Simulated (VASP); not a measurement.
# Mn (P6_3/mmc) in VASP: further runs

Runs on Mn. Level: PBEsol. Tasks: single point.

Program: VASP 6.6.1. These are calculated values, not measurements. Logs are shortened: lines on timing, memory, paths and dates and some standing lists are left out, and cuts for length are marked.

## Step 1: The cell of the first run

The structure is hexagonal, space group P6_3/mmc (No. 194). The conventional cell has a = 2.454 Å, b = 2.454 Å, c = 3.963 Å, α = 90.00°, β = 90.00°, γ = 120.00°. Within 3.2 Å of Mn (site symmetry -6m2) lie 12 Mn at 2.44 to 2.45 Å.

This isn't the form of Mn at room conditions, which is a 58-atom cubic cell.

## Step 2: Single point, PBEsol

Contents of INCAR:

```
SYSTEM = Mn
ALGO = Normal
EDIFF = 1E-6
ENCUT = 520
GGA = PS
ISIF = 2
ISMEAR = -1
LASPH = .True.
LCHARG = .True.
LELF = .True.
LREAL = .False.
LVHAR = .True.
LWAVE = .False.
NBANDS = 20
NELM = 60
PREC = Accurate
SIGMA = 0.1
```

Contents of KPOINTS:

```
k-points
0
Gamma
  14 14 8
  0 0 0
```

Contents of POSCAR:

```
Mn
1.0
    2.4535099019      0.0000000000      0.0000000000
   -1.2267549509      2.1248019035      0.0000000000
    0.0000000000      0.0000000000      3.9634435015
Mn
2
Direct
    0.3333333333      0.6666666667      0.2500000000
    0.6666666667      0.3333333333      0.7500000000
```

Potentials or basis: VASP PAW PBE potentials, release 64 (Mn_pv).

Command:

```sh
> cat potpaw_PBE.64/Mn_pv/POTCAR > POTCAR
> mpirun -np 1 vasp_std > vasp.out
```

OUTCAR:

```text
SYSTEM = Mn
   EDIFF = 1E-6
   ENCUT = 520
   GGA = PS
   ISIF = 2
   ISMEAR = -1
   LASPH = .True.
   LREAL = .False.
   NELM = 60
   PREC = Accurate

 ion  position               nearest neighbor table
   1  0.333  0.667  0.250-   2 2.44   2 2.44   2 2.44   2 2.44   2 2.44   2 2.44
   2  0.667  0.333  0.750-   1 2.44   1 2.44   1 2.44   1 2.44   1 2.44   1 2.44

  LATTYP: Found a hexagonal cell.
 ALAT       =     2.4535099019
 C/A-ratio  =     1.6154177729

  Lattice vectors:

 A1 = (   2.4535099019,   0.0000000000,   0.0000000000)
 A2 = (  -1.2267549509,   2.1248019035,   0.0000000000)
 A3 = (   0.0000000000,   0.0000000000,   3.9634435015)

Analysis of symmetry for initial positions (statically):
=====================================================================
 Subroutine PRICEL returns:
 Original cell was already a primitive cell.

 Routine SETGRP: Setting up the symmetry group for a
 hexagonal supercell.

 Subroutine GETGRP returns: Found 24 space group operations
 (whereof 12 operations were pure point group operations)
 out of a pool of 24 trial point group operations.

The static configuration has the point symmetry D_3d.
 The point group associated with its full space group is D_6h.

Analysis of symmetry for dynamics (positions and initial velocities):
=====================================================================
 Subroutine PRICEL returns:
 Original cell was already a primitive cell.

 Routine SETGRP: Setting up the symmetry group for a
 hexagonal supercell.

 Subroutine GETGRP returns: Found 24 space group operations
 (whereof 12 operations were pure point group operations)
 out of a pool of 24 trial point group operations.

The dynamic configuration has the point symmetry D_3d.
 The point group associated with its full space group is D_6h.

 Subroutine INISYM returns: Found 24 space group operations
 (whereof 12 operations are pure point group operations),
 and found     1 'primitive' translations

----------------------------------------------------------------------------------------

                                     Primitive cell

  volume of cell :      20.6623

  direct lattice vectors                    reciprocal lattice vectors
     2.453509902  0.000000000  0.000000000     0.407579362  0.235316054  0.000000000
    -1.226754951  2.124801903  0.000000000     0.000000000  0.470632109  0.000000000
     0.000000000  0.000000000  3.963443502     0.000000000  0.000000000  0.252305855

  length of vectors
     2.453509902  2.453509902  3.963443502     0.470632109  0.470632109  0.252305855

[... 78 lines left out ...]
   ENCUT  =  520.0 eV  38.22 Ry    6.18 a.u.   4.56  4.56  7.37*2*pi/ulx,y,z
   NELM   =     60;   NELMIN=  2; NELMDL= -5     # of ELM steps
   EDIFF  = 0.1E-05   stopping-criterion for ELM
   LREAL  =      F    real-space projection
   EDIFFG = 0.1E-04   stopping-criterion for IOM
   NSW    =      0    number of steps for IOM
   IBRION =     -1    ionic relax: 0-MD 1-quasi-New 2-CG
   NFREE  =      0    steps in history (QN), initial steepest desc. (CG)
   ISIF   =      2    stress and relaxation
   ISYM   =      2    0-nonsym 1-usesym 2-fastsym
   POTIM  = 0.5000    time-step for ionic-motion
   TEBEG  =    0.0;   TEEND  =   0.0 temperature during run
   PSTRESS=    0.0 pullay stress
   NELECT =      26.0000    total number of electrons
   NUPDOWN=      -1.0000    fix difference up-down
   EMIN   =  10.00;   EMAX   =-10.00  energy-range for DOS
   EFERMI =   0.00;   METHOD = LEGACY
   ISMEAR =    -1;   SIGMA  =   0.10  broadening in eV -4-tet -1-fermi 0-gaus
   EFERMI_NEDOS =   21; number of points for ismear=-14 and -15
   IALGO  =     38    algorithm
   IMIX   =      4    mixing-type and parameters
     AMIX     =   0.40;   BMIX     =  1.00
     AMIX_MAG =   1.60;   BMIX_MAG =  1.00
  volume/ion in A,a.u.               =      10.33        69.72
  Fermi-wavevector in a.u.,A,eV,Ry     =   1.767419  3.339939 42.501493  3.123772
  Thomas-Fermi vector in A             =   2.834808
   LORBIT       =      0    0 simple, 1 ext, 2 COOP (PROOUT), +10 PAW based schemes
   GGA     = PS    functional components
   LHFCALC =     F    Hartree Fock is set to
   AEXX    =    0.0000 exact exchange contribution
   IVDW    =     0    specifies the selected vdW correction
   LEPSILON=     F    determine dielectric tensor
   LRPA    =     F    only Hartree local field effects (RPA)
 non-spin polarized calculation
  energy-cutoff  :      520.00
  volume of cell :       20.66
 maximum number of plane-waves:       574
   NGX =  9   NGY =  9   NGZ = 15

 number of electron      26.0000020 magnetization

 Free energy of the ion-electron system (eV)
  ---------------------------------------------------
  ext. energy  EPLUGINS =         0.00000000
  ---------------------------------------------------
  free energy    TOTEN  =       -19.45981824 eV

  energy without entropy =      -19.37087235  energy(sigma->0) =      -19.41534530

 E-fermi :  10.7659     XC(G=0): -14.4297

 val. band max:       10.7471511777   @ k =   0.2857   0.0000   0.5000
 cond. band min:      10.7724019343   @ k =   0.2857   0.2857   0.5000
 fundamental gap:      0.0252507566
 Fermi energy:        10.7658980789

 k-point     1 :       0.0000    0.0000    0.0000
  band No.  band energies     occupation
      1     -37.4231      2.00000
      2     -36.6682      2.00000
      3     -36.6682      2.00000
      4     -36.5481      2.00000
      5     -36.5481      2.00000
      6     -36.5285      2.00000
[... 541 lines left out ...]
     19      19.6645      0.00000
     20      25.1469      0.00000

 [... further k-points ...]

------------------------ aborting loop because EDIFF is reached ----------------------------------------

  FORCE on cell =-STRESS in cart. coord.  units (eV):
  Direction    XX          YY          ZZ          XY          YZ          ZX
  --------------------------------------------------------------------------------------
  -------------------------------------------------------------------------------------
  Total        0.0029497      0.0029497     -0.0197815      0.0000000      0.0000000      0.0000000
  in kB        0.2287253      0.2287253     -1.5338779      0.0000000      0.0000000      0.0000000
  external PRESSURE =      -0.3588091 kB  Pullay stress =       0.0000000 kB

 VOLUME and BASIS-vectors are now :
 -----------------------------------------------------------------------------
  energy-cutoff  :      520.00
  volume of cell :       20.66
      direct lattice vectors                 reciprocal lattice vectors
     2.453509902  0.000000000  0.000000000     0.407579362  0.235316054  0.000000000
    -1.226754951  2.124801903  0.000000000     0.000000000  0.470632109  0.000000000
     0.000000000  0.000000000  3.963443502     0.000000000  0.000000000  0.252305855

 POSITION                                       TOTAL-FORCE (eV/Angst)
 -----------------------------------------------------------------------------------
     -0.00000      1.41653      0.99086        -0.000000      0.000000      0.000000
      1.22675      0.70827      2.97258         0.000000     -0.000000      0.000000
 -----------------------------------------------------------------------------------
    total drift:                               -0.000000      0.000000     -0.000000

  FREE ENERGIE OF THE ION-ELECTRON SYSTEM (eV)
  ---------------------------------------------------
  free  energy   TOTEN  =       -19.4598182446 eV

  energy  without entropy=      -19.3708723542  energy(sigma->0) =      -19.41534530
```

stdout:

```text
POSCAR found type information on POSCAR Mn
 POSCAR found :  1 types and       2 ions
 scaLAPACK will be used
 -----------------------------------------------------------------------------
|                                                                             |
|                                                                             |
|     You enforced a specific xc type in the INCAR file but a different       |
|     I HOPE YOU KNOW WHAT YOU ARE DOING!                                     |
|                                                                             |
 -----------------------------------------------------------------------------

 LDA part: xc-table for (Slater+PW92), standard interpolation
 POSCAR, INCAR and KPOINTS ok, starting setup
 FFT: planning ... GRIDC
 FFT: planning ... GRID_SOFT
 FFT: planning ... GRID
 WAVECAR not read
 entering main loop
```

It took 49 s on 1 thread of Intel Xeon 8259CL, shared host; peak memory 0.16 GiB.

Results:

- Free energy: -19.4598 eV
- Pressure: 0.0 GPa
- Band gap on the k mesh: zero (bands 13 and 14 overlap by 2.11 eV)

Caveat: the PAW data sets were made with another functional, which shifts forces and pressure a little; the run has no spin polarisation.

## Step 3: Single point, PBEsol (9.09 Å³/atom)

This run uses another cell than the first one, of 9.09 Å³/atom.

Contents of INCAR:

```
ALGO = Normal
EDIFF = 1E-6
ENCUT = 520
GGA = PS
ISIF = 2
ISMEAR = -1
LASPH = T
LCHARG = T
LELF = T
LREAL = F
LVHAR = T
LWAVE = F
NBANDS = 20
NELM = 80
PREC = Accurate
SIGMA = 0.1
```

Contents of KPOINTS:

```
k-points
0
Gamma
  17 17 9
```

Contents of POSCAR:

```
Mn
1.0
    2.3511592127      0.0000000000      0.0000000000
   -1.1755796063      2.0361636066      0.0000000000
    0.0000000000      0.0000000000      3.7981043791
Mn
2
Direct
    0.3333333333      0.6666666667      0.2500000000
    0.6666666667      0.3333333333      0.7500000000
```

Potentials or basis: VASP PAW PBE potentials, release 64 (Mn_pv).

Command:

```sh
> cat potpaw_PBE.64/Mn_pv/POTCAR > POTCAR
> mpirun -np 1 vasp_std > vasp.out
```

Wall time 84 s (1 thread of Intel Xeon 8259CL, shared host); peak memory 0.16 GiB.

It converged, with:

| Item | Value |
| --- | --- |
| Free energy | -19.0986 eV |
| Pressure | 52.2 GPa |
| Band gap on the k mesh | zero (bands 13 and 14 overlap by 2.49 eV) |

Stress tensor (GPa, compression positive):
```
52.35  0.00  0.00
 0.00 52.35  0.00
 0.00  0.00 52.02
```

Levels at points of the mesh, in eV from the Fermi level:
```tsv
k point	band 10	band 11	band 12	band 13	band 14	band 15	band 16	band 17
(0.00, 0.00, 0.00)	-1.25	-1.24	-0.63	-0.63	0.02	0.02	1.10	2.02
```

Caveat: the cell stands under pressure; the PAW data sets were made with another functional, which shifts forces and pressure a little; the run has no spin polarisation.

(Part 1 of 2 ends here.)
